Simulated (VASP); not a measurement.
Here is a VASP 6.6.1 calculation.

Contents of INCAR:

```
PREC = Accurate
ENCUT = 400
EDIFF = 1E-6
ISMEAR = -1
SIGMA = 0.01
LREAL = Auto
LASPH = True
NELM = 120
ALGO = Normal
ISIF = 2
LWAVE = False
LCHARG = True
GGA = PE
LELF = True
LVHAR = True
NELECT = 476.0
NBANDS = 269
GGA_COMPAT = False
```

Contents of KPOINTS:

```
Automatic mesh
0
Gamma
  1 1 1
  0.25 0.25 0.25
```

POSCAR

```
Zn26S27
1.0
    0.0000000000      8.1654911300      8.1654911300
    8.1654911300      0.0000000000      8.1654911300
    8.1654911300      8.1654911300      0.0000000000
Zn S
26 27
Direct
   -0.0035814747     -0.0056814096     -0.0015766963
   -0.0031265725     -0.0051593957      0.3447318667
   -0.3228320817      0.3307396282      0.6619416290
   -0.0009357061      0.3325826281     -0.0002122959
   -0.0032388131      0.3308015963      0.3423740784
   -0.0036144182      0.3311356852      0.6615647992
   -0.0031946027      0.6751083814     -0.0019897762
   -0.0014318183      0.6668131057      0.3341820420
   -0.0031164690      0.6774850908      0.6621010805
    0.3346093280     -0.0028690865     -0.0002261346
    0.3328728128     -0.0053100296      0.3423543000
    0.3331676511     -0.0056661013      0.6616300739
    0.3343548424      0.3323482270     -0.0004209790
    0.3328006187      0.3307772254      0.3344383646
    0.3345745475      0.3325842202      0.6642971517
    0.3328232750      0.6670969833     -0.0019830405
    0.3330679633      0.6669307961      0.3343171227
    0.3328667507      0.6751556535      0.6619066035
    0.6770453133     -0.0052108929     -0.0019857348
    0.6689127345     -0.0034563751      0.3341517315
    0.6795071982     -0.0051776432      0.6620456644
    0.6691764051      0.3307628356     -0.0019768560
    0.6690393649      0.3309160413      0.3343131425
    0.6690450596      0.6669224684     -0.0018091380
    0.6685466818      0.6664997749      0.3338312364
    0.6689961955      0.6668862183      0.6636306884
    0.2507158440      0.2486128474      0.2500155799
    0.2503729375      0.2482551224      0.5840417832
    0.2509752282      0.2489637142      0.9163305527
    0.2512346737      0.5826219665      0.2500092729
    0.2510270928      0.5826204969      0.5841603921
    0.2506644080      0.5826716268      0.9159686638
    0.2510574646      0.9167383052      0.2499862491
    0.2459503621      0.9171511402      0.5844364318
    0.2503633238      0.9166278404      0.9156609665
    0.5847049398      0.2491543947      0.2499996592
    0.5846437065      0.2489535495      0.5841673114
    0.5846884681      0.2486175623      0.9160028933
    0.5848771279      0.5827729066      0.2501510280
    0.5844268182      0.5823274956      0.5838953131
    0.5847029804      0.5826132102      0.9164664906
    0.5844056315      0.9164847381      0.2498191435
    0.5850078610      0.9168343191      0.5842098686
    0.5846847329      0.9167169348      0.9163442689
    0.9188246464      0.2489793287      0.2499640827
    0.9192100488      0.2438332818      0.5844489234
    0.9187299797      0.2482512647      0.9156460256
    0.9185783048      0.5822818155      0.2498072642
    0.9189915684      0.5827763969      0.5842493028
    0.9188178495      0.5826255793      0.9163279809
    0.9189235382      0.9167986200      0.2503020293
    0.9218385496      0.9198240964      0.5871379227
    0.9190994002      0.9171229116      0.9113246076
```

Potentials or basis: VASP PAW PBE potentials, release 64 (Zn, S).

Run with:

```bash
$ cat potpaw_PBE.64/Zn/POTCAR potpaw_PBE.64/S/POTCAR > POTCAR
$ mpirun -np 1 vasp_std > vasp.out
```

**Question.** Predict the largest force.

**Answer.** 0.080 eV/Å.

Forces in eV/Å, atoms in the order of the input:
```
Zn   0.019  0.021  0.017
Zn   0.031  0.034  0.032
Zn   0.038  0.034  0.030
Zn   0.027  0.041  0.035
Zn   0.028  0.033  0.031
Zn   0.017  0.027  0.014
Zn   0.036  0.039  0.023
Zn   0.022  0.027  0.023
Zn   0.032  0.035  0.028
Zn   0.037  0.028  0.032
Zn   0.032  0.031  0.030
Zn   0.020  0.023  0.017
Zn   0.047  0.050  0.041
Zn   0.017  0.017  0.031
Zn   0.039  0.041  0.021
Zn   0.020  0.037  0.014
Zn   0.032  0.029  0.031
Zn   0.032  0.038  0.028
Zn   0.038  0.039  0.024
Zn   0.024  0.023  0.022
Zn   0.039  0.036  0.029
Zn   0.035  0.020  0.015
Zn   0.033  0.030  0.032
Zn   0.037  0.034  0.027
Zn   0.033  0.035  0.034
Zn   0.026  0.029  0.017
S   -0.033 -0.033 -0.026
S   -0.025 -0.028 -0.025
S   -0.038 -0.040 -0.031
S   -0.029 -0.031 -0.026
S   -0.027 -0.044 -0.035
S   -0.034 -0.029 -0.027
S   -0.027 -0.041 -0.039
S    0.048 -0.020 -0.018
S   -0.025 -0.028 -0.021
S   -0.030 -0.032 -0.027
S   -0.044 -0.028 -0.035
S   -0.029 -0.035 -0.027
S   -0.036 -0.035 -0.032
S   -0.026 -0.025 -0.029
S   -0.032 -0.033 -0.025
S   -0.030 -0.036 -0.017
S   -0.034 -0.045 -0.041
S   -0.043 -0.041 -0.022
S   -0.039 -0.027 -0.039
S   -0.018  0.047 -0.019
S   -0.027 -0.027 -0.022
S   -0.032 -0.033 -0.015
S   -0.035 -0.038 -0.033
S   -0.038 -0.043 -0.022
S   -0.040 -0.042 -0.030
S   -0.047 -0.045 -0.043
S   -0.019 -0.019  0.049
```

Caveat: the cell carries a net charge on a neutralising background, which shifts energy and pressure.

The PBE single point behind this (53 atoms in its input) took 42 min on one MPI rank of Intel Xeon Platinum 8488C (Sapphire Rapids). The host was shared, so the time is rough.
